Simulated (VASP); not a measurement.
# Re (P6_3/mmc) in VASP: notebook

The runs below take Re through single point, with RPBE.

Program: VASP 6.6.1. These are calculated values, not measurements. Logs are shortened: lines on timing, memory, paths and dates and some standing lists are left out, and cuts for length are marked.

## Step 1: The cell of the first run

It takes space group P6_3/mmc (No. 194, hexagonal). Conventional cell: a = 2.859 Å, b = 2.859 Å, c = 4.613 Å, α = 90.00°, β = 90.00°, γ = 120.00°. Within 3.7 Å of Re (site symmetry -6m2) lie 12 Re at 2.84 to 2.86 Å.

## Step 2: Single point, RPBE (16.32 Å³/atom)

INCAR reads:

```
SYSTEM = Re
PREC = Accurate
ENCUT = 520
EDIFF = 1E-6
ISMEAR = -1
SIGMA = 0.1
LREAL = .False.
LASPH = .True.
NELM = 100
ALGO = Normal
ISIF = 2
LWAVE = .False.
LCHARG = .False.
GGA = RP
NBANDS = 14
```

KPOINTS reads:

```
Automatic mesh
0
Gamma
  21 21 12
  0 0 0
```

POSCAR reads:

```
Re
1.0
    2.8587946201      0.0000000000      0.0000000000
   -1.4293973101      2.4757887652      0.0000000000
    0.0000000000      0.0000000000      4.6125334721
Re
2
Direct
    0.3333333333      0.6666666667      0.2500000000
    0.6666666667      0.3333333333      0.7500000000
```

Potentials or basis: VASP PAW PBE potentials, release 64 (Re).

The run is started by

```
> cat potpaw_PBE.64/Re/POTCAR > POTCAR
> mpirun -np 1 vasp_std > vasp.out
```

OUTCAR:

```text
SYSTEM = Re
   PREC = Accurate
   ENCUT = 520
   EDIFF = 1E-6
   ISMEAR = -1
   LREAL = .False.
   LASPH = .True.
   NELM = 100
   ISIF = 2
   GGA = RP

 ion  position               nearest neighbor table
   1  0.333  0.667  0.250-   2 2.84   2 2.84   2 2.84   2 2.84   2 2.84   2 2.84
   2  0.667  0.333  0.750-   1 2.84   1 2.84   1 2.84   1 2.84   1 2.84   1 2.84

  LATTYP: Found a hexagonal cell.
 ALAT       =     2.8587946201
 C/A-ratio  =     1.6134539500

  Lattice vectors:

 A1 = (   2.8587946201,   0.0000000000,   0.0000000000)
 A2 = (  -1.4293973101,   2.4757887652,   0.0000000000)
 A3 = (   0.0000000000,   0.0000000000,   4.6125334721)

Analysis of symmetry for initial positions (statically):
=====================================================================
 Subroutine PRICEL returns:
 Original cell was already a primitive cell.

 Routine SETGRP: Setting up the symmetry group for a
 hexagonal supercell.

 Subroutine GETGRP returns: Found 24 space group operations
 (whereof 12 operations were pure point group operations)
 out of a pool of 24 trial point group operations.

The static configuration has the point symmetry D_3d.
 The point group associated with its full space group is D_6h.

Analysis of symmetry for dynamics (positions and initial velocities):
=====================================================================
 Subroutine PRICEL returns:
 Original cell was already a primitive cell.

 Routine SETGRP: Setting up the symmetry group for a
 hexagonal supercell.

 Subroutine GETGRP returns: Found 24 space group operations
 (whereof 12 operations were pure point group operations)
 out of a pool of 24 trial point group operations.

The dynamic configuration has the point symmetry D_3d.
 The point group associated with its full space group is D_6h.

 Subroutine INISYM returns: Found 24 space group operations
 (whereof 12 operations are pure point group operations),
 and found     1 'primitive' translations

----------------------------------------------------------------------------------------

                                     Primitive cell

  volume of cell :      32.6465

  direct lattice vectors                    reciprocal lattice vectors
     2.858794620  0.000000000  0.000000000     0.349797776  0.201955840  0.000000000
    -1.429397310  2.475788765  0.000000000     0.000000000  0.403911680  0.000000000
     0.000000000  0.000000000  4.612533472     0.000000000  0.000000000  0.216800595

  length of vectors
     2.858794620  2.858794620  4.612533472     0.403911680  0.403911680  0.216800595

  position of ions in fractional coordinates (direct lattice)
     0.333333333  0.666666667  0.250000000
     0.666666667  0.333333333  0.750000000

  ion indices of the primitive-cell ions
   primitive index   ion index
                 1           1
                 2           2

----------------------------------------------------------------------------------------

 KPOINTS: Automatic mesh

Automatic generation of k-mesh.
 Grid dimensions read from file:
 generate k-points for:   21   21   12

 Generating k-lattice:

  Cartesian coordinates                     Fractional coordinates (reciprocal lattice)
     0.016657037  0.009616945  0.000000000     0.047619048  0.000000000  0.000000000
     0.000000000  0.019233890  0.000000000     0.000000000  0.047619048  0.000000000
     0.000000000  0.000000000  0.018066716     0.000000000  0.000000000  0.083333333

  Length of vectors
     0.019233890  0.019233890  0.018066716

  Shift w.r.t. Gamma in fractional coordinates (k-lattice)
     0.000000000  0.000000000  0.000000000

 Subroutine IBZKPT returns following result:
 ===========================================

 Found    336 irreducible k-points:

 Following reciprocal coordinates:
            Coordinates               Weight
  0.000000  0.000000  0.000000      1.000000
  0.047619  0.000000  0.000000      6.000000
  0.095238  0.000000  0.000000      6.000000
  0.142857 -0.000000  0.000000      6.000000
  0.190476  0.000000  0.000000      6.000000
  0.238095  0.000000  0.000000      6.000000
[... 16 lines left out ...]
  0.142857  0.095238  0.000000     12.000000
  0.190476  0.095238  0.000000     12.000000
 [... further k-points ...]
   k-points           NKPTS =    336   k-points in BZ     NKDIM =    336   number of bands    NBANDS=     14
   number of dos      NEDOS =    301   number of ions     NIONS =      2
   total plane-waves  NPLWV =  20736
   dimension x,y,z NGX =    24 NGY =   24 NGZ =   36
   dimension x,y,z NGXF=    48 NGYF=   48 NGZF=   72
   ions per type =               2
   NGX,Y,Z   is equivalent  to a cutoff of  13.96, 13.96, 12.98 a.u.
   NGXF,Y,Z  is equivalent  to a cutoff of  27.91, 27.91, 25.95 a.u.
 SYSTEM =  Re
   PREC   = accura    normal or accurate (medium, high low for compatibility)
   ISTART =      0    job   : 0-new  1-cont  2-samecut
   ICHARG =      2    charge: 1-file 2-atom 10-const
   ISPIN  =      1    spin polarized calculation?
   LNONCOLLINEAR =      F non collinear calculations
   LSORBIT =      F    spin-orbit coupling
   LASPH  =      T    aspherical Exc in radial PAW
   ENCUT  =  520.0 eV  38.22 Ry    6.18 a.u.   5.32  5.32  8.58*2*pi/ulx,y,z
   NELM   =    100;   NELMIN=  2; NELMDL= -5     # of ELM steps
   EDIFF  = 0.1E-05   stopping-criterion for ELM
   LREAL  =      F    real-space projection
   EDIFFG = 0.1E-04   stopping-criterion for IOM
   NSW    =      0    number of steps for IOM
   IBRION =     -1    ionic relax: 0-MD 1-quasi-New 2-CG
   NFREE  =      0    steps in history (QN), initial steepest desc. (CG)
   ISIF   =      2    stress and relaxation
   ISYM   =      2    0-nonsym 1-usesym 2-fastsym
   POTIM  = 0.5000    time-step for ionic-motion
   TEBEG  =    0.0;   TEEND  =   0.0 temperature during run
   PSTRESS=    0.0 pullay stress
   NELECT =      14.0000    total number of electrons
   NUPDOWN=      -1.0000    fix difference up-down
   EMIN   =  10.00;   EMAX   =-10.00  energy-range for DOS
   EFERMI =   0.00;   METHOD = LEGACY
   ISMEAR =    -1;   SIGMA  =   0.10  broadening in eV -4-tet -1-fermi 0-gaus
   EFERMI_NEDOS =   21; number of points for ismear=-14 and -15
   IALGO  =     38    algorithm
   IMIX   =      4    mixing-type and parameters
     AMIX     =   0.40;   BMIX     =  1.00
     AMIX_MAG =   1.60;   BMIX_MAG =  1.00
  volume/ion in A,a.u.               =      16.32       110.15
  Fermi-wavevector in a.u.,A,eV,Ry     =   1.234541  2.332944 20.736520  1.524091
  Thomas-Fermi vector in A             =   2.369227
   LORBIT       =      0    0 simple, 1 ext, 2 COOP (PROOUT), +10 PAW based schemes
   GGA     = RP    functional components
   LHFCALC =     F    Hartree Fock is set to
   AEXX    =    0.0000 exact exchange contribution
   IVDW    =     0    specifies the selected vdW correction
   LEPSILON=     F    determine dielectric tensor
   LRPA    =     F    only Hartree local field effects (RPA)
 non-spin polarized calculation
  energy-cutoff  :      520.00
  volume of cell :       32.65
 maximum number of plane-waves:       894
 NGX is ok and might be reduce to    24

 number of electron      14.0000000 magnetization

 Free energy of the ion-electron system (eV)
  ---------------------------------------------------
  ext. energy  EPLUGINS =         0.00000000
  ---------------------------------------------------
  free energy    TOTEN  =       -23.47024060 eV

  energy without entropy =      -23.40761308  energy(sigma->0) =      -23.43892684

 E-fermi :   6.7389     XC(G=0): -13.1320

 val. band max:        6.7338398322   @ k =   0.3333   0.1905   0.4167
 cond. band min:       6.7420930811   @ k =   0.0476   0.0000   0.0000
 fundamental gap:      0.0082532489
 Fermi energy:         6.7389384096

 k-point     1 :       0.0000    0.0000    0.0000
  band No.  band energies     occupation
      1      -2.4081      2.00000
      2       0.8484      2.00000
      3       5.4079      2.00000
      4       5.4079      2.00000
      5       5.4098      2.00000
      6       6.1147      1.99612
      7       6.1147      1.99612
      8       6.9081      0.31106
      9       6.9081      0.31106
     10       7.1869      0.02243
     11       9.6400      0.00000
     12       9.6400      0.00000
     13      15.4492      0.00000
     14      20.6767      0.00000

 k-point     2 :       0.0476    0.0000    0.0000
  band No.  band energies     occupation
      1      -2.3253      2.00000
      2       0.9263      2.00000
      3       5.1417      2.00000
      4       5.4814      1.99999
      5       5.6498      1.99996
      6       6.0569      1.99782
      7       6.1840      1.99225
      8       6.7421      0.98423
      9       6.8468      0.50766
     10       6.9743      0.17350
     11       9.6797      0.00000
     12      10.0301      0.00000
     13      15.4399      0.00000
     14      20.8521      0.00000

 k-point     3 :       0.0952    0.0000    0.0000
  band No.  band energies     occupation
      1      -2.0813      2.00000
      2       1.1504      2.00000
      3       4.8338      2.00000
      4       5.7006      1.99994
      5       5.8274      1.99978
      6       5.9713      1.99907
      7       6.0916      1.99692
      8       6.3894      1.94114
      9       6.6795      1.28871
     10       6.8173      0.62691
     11       9.7839      0.00000
     12      10.8771      0.00000
     13      15.4037      0.00000
     14      21.3392      0.00000

 k-point     4 :       0.1429   -0.0000    0.0000
  band No.  band energies     occupation
      1      -1.6899      2.00000
      2       1.4870      2.00000
      3       4.5080      2.00000
      4       5.3407      2.00000
      5       5.6300      1.99997
      6       6.0593      1.99777
      7       6.2463      1.98560
      8       6.4438      1.90070
      9       6.6433      1.44488
     10       6.7238      1.07546
     11       9.9200      0.00000
     12      11.8830      0.00000
     13      15.3243      0.00000
     14      21.9561      0.00000

 k-point     5 :       0.1905    0.0000    0.0000
  band No.  band energies     occupation
      1      -1.1761      2.00000
      2       1.8597      2.00000
      3       4.2319      2.00000
      4       4.6193      2.00000
      5       5.3891      2.00000
      6       6.1771      1.99276
      7       6.4389      1.90519
      8       6.5466      1.74513
      9       6.6383      1.46469
     10       7.1745      0.02535
     11      10.0585      0.00000
[... 276 lines left out ...]
 k-point    22 :       0.0952    0.0952    0.0000
  band No.  band energies     occupation
      1      -1.4608      2.00000
      2       1.6851      2.00000
      3       4.3126      2.00000
      4       5.0536      2.00000
      5       5.5640      1.99998
      6       6.0536      1.99789
      7       6.2628      1.98303
      8       6.3132      1.97207
      9       6.7869      0.76462
     10       7.0103      0.12431
     11       9.9312      0.00000
     12      12.4037      0.00000
     13      15.2736      0.00000
     14      22.2168      0.00000

 k-point    23 :       0.1429    0.0952    0.0000
  band No.  band energies     occupation
      1      -0.9553      2.00000
      2       2.0623      2.00000
      3       4.0152      2.00000
      4       4.4434      2.00000
      5       5.3667      2.00000
      6       5.7510      1.99990
      7       6.5433      1.75222
      8       6.6525      1.40713
      9       6.8367      0.54674
     10       7.5345      0.00070
     11      10.0149      0.00000
     12      13.3913      0.00000
     13      15.1506      0.00000
     14      21.9821      0.00000

 k-point    24 :       0.1905    0.0952    0.0000
  band No.  band energies     occupation
      1      -0.3626      2.00000
      2       2.3629      2.00000
      3       3.8336      2.00000
      4       3.8632      2.00000
      5       5.2317      2.00000
      6       5.4955      1.99999
      7       6.4517      1.89289
      8       6.9234      0.27300
      9       7.4690      0.00135
     10       8.1627      0.00000
     11      10.0951      0.00000
     12      14.4239      0.00000
     13      15.0121      0.00000
     14      20.6380      0.00000

 [... further k-points ...]

------------------------ aborting loop because EDIFF is reached ----------------------------------------

  FORCE on cell =-STRESS in cart. coord.  units (eV):
  Direction    XX          YY          ZZ          XY          YZ          ZX
  --------------------------------------------------------------------------------------
  -------------------------------------------------------------------------------------
  Total       -4.7930448     -4.7930448     -4.8724705      0.0000000      0.0000000      0.0000000
  in kB     -235.2263629   -235.2263629   -239.1243060      0.0000000      0.0000000      0.0000000
  external PRESSURE =    -236.5256773 kB  Pullay stress =       0.0000000 kB

 VOLUME and BASIS-vectors are now :
 -----------------------------------------------------------------------------
  energy-cutoff  :      520.00
  volume of cell :       32.65
      direct lattice vectors                 reciprocal lattice vectors
     2.858794620  0.000000000  0.000000000     0.349797776  0.201955840  0.000000000
    -1.429397310  2.475788765  0.000000000     0.000000000  0.403911680  0.000000000
     0.000000000  0.000000000  4.612533472     0.000000000  0.000000000  0.216800595

 POSITION                                       TOTAL-FORCE (eV/Angst)
 -----------------------------------------------------------------------------------
     -0.00000      1.65053      1.15313         0.000000      0.000000      0.000000
      1.42940      0.82526      3.45940        -0.000000     -0.000000      0.000000
 -----------------------------------------------------------------------------------
    total drift:                               -0.000000      0.000000     -0.000000

  FREE ENERGIE OF THE ION-ELECTRON SYSTEM (eV)
  ---------------------------------------------------
  free  energy   TOTEN  =       -23.4702406035 eV

  energy  without entropy=      -23.4076130824  energy(sigma->0) =      -23.43892684
```

Run time: 3.6 min. Hardware: 1 thread of AMD EPYC 7R13, shared host; peak memory 0.27 GiB.

What came out:

- Free energy: -23.4702 eV
- Pressure: -23.7 GPa
- Band gap on the k mesh: zero (bands 7 and 8 overlap by 2.72 eV)

Stress tensor (GPa, compression positive):
```
-23.52   0.00   0.00
  0.00 -23.52   0.00
  0.00   0.00 -23.91
```

Caveat: the cell stands under tension; the PAW data sets were made with another functional, which shifts forces and pressure a little; spin-orbit coupling is left out, which moves the levels of the heavy elements.

## Step 3: Single point, RPBE (16.93 Å³/atom)

This run uses another cell than the first one, of 16.93 Å³/atom.

INCAR reads:

```
SYSTEM = Re
PREC = Accurate ; ENCUT = 520
EDIFF = 1E-7 ; ISMEAR = -1
SIGMA = 0.1 ; LREAL = .False.
LASPH = .True. ; NELM = 60
ALGO = Normal ; ISIF = 2
LWAVE = .False. ; LCHARG = .True.
GGA = RP ; LELF = .True.
LVHAR = .True. ; NBANDS = 14
```

KPOINTS reads:

```
regular mesh
0
Gamma
  21 21 12
  0 0 0
```

POSCAR reads:

```
Re
1.0
    2.8936614054      0.0000000000      0.0000000000
   -1.4468307027      2.5059842871      0.0000000000
    0.0000000000      0.0000000000      4.6687894246
Re
2
Direct
    0.3333333333      0.6666666667      0.2500000000
    0.6666666667      0.3333333333      0.7500000000
```

Potentials or basis: VASP PAW PBE potentials, release 64 (Re).

The run is started by

```
> cat potpaw_PBE.64/Re/POTCAR > POTCAR
> mpirun -np 1 vasp_std > vasp.out
```

It took 4 min on 1 thread of AMD EPYC 7R13, shared host; peak memory 0.27 GiB.

The run converged. Its results:

* Free energy: -23.2612 eV
* Pressure: -31.7 GPa
* Band gap on the k mesh: zero (bands 7 and 8 overlap by 2.57 eV)

Stress tensor (GPa, compression positive):
```
-31.54   0.00   0.00
  0.00 -31.54   0.00
  0.00   0.00 -32.10
```

Levels at points of the mesh, in eV from the Fermi level:
| k point | band 5 | band 6 | band 7 | band 8 | band 9 | band 10 |
| --- | --- | --- | --- | --- | --- | --- |
| (0.00, 0.00, 0.00) | -1.26 | -0.59 | -0.59 | 0.16 | 0.16 | 0.41 |
| (0.00, 0.00, 0.50) | -1.37 | -1.37 | -1.37 | -1.37 | 2.05 | 2.05 |

Caveat: the cell stands under tension; the PAW data sets were made with another functional, which shifts forces and pressure a little; spin-orbit coupling is left out, which moves the levels of the heavy elements.
